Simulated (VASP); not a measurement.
A run of VASP 6.6.1 is set up as follows.

Contents of INCAR:

```
  ALGO = Fast
  EDIFF = 1E-7
  ENCUT = 520
  GGA = CA
  ISIF = 2
  ISMEAR = -1
  LASPH = T
  LCHARG = F
  LREAL = F
  LWAVE = F
  NBANDS = 19
  NELM = 60
  PREC = Accurate
  SIGMA = 0.15
```

File KPOINTS:

```
k-points
0
Gamma
  15 15 8
```

The input POSCAR:

```
Ti
1.0
    2.8647363023      0.0000000000      0.0000000000
   -1.4323681512      2.4809344130      0.0000000000
    0.0000000000      0.0000000000      4.5458635529
Ti
2
Direct
    0.3333333333      0.6666666667      0.2500000000
    0.6666666667      0.3333333333      0.7500000000
```

Potentials or basis: VASP PAW LDA potentials, release 64 (Ti_sv).

Command:

```sh
$ cat potpaw_LDA.64/Ti_sv/POTCAR > POTCAR
$ mpirun -np 1 vasp_std > vasp.out
```

**Question.** Estimate the band gap on the k mesh.

**Answer.** Zero (bands 12 and 13 overlap by 1.04 eV).

**Question.** What does it give for the pressure?

**Answer.** -0.3 GPa.

Timing: the LDA single point behind this (2 atoms in its input) needed 5.4 min on one MPI rank of Intel Xeon Platinum 8175M (Skylake/Cascade Lake). The host was shared with other jobs, which can slow a run.
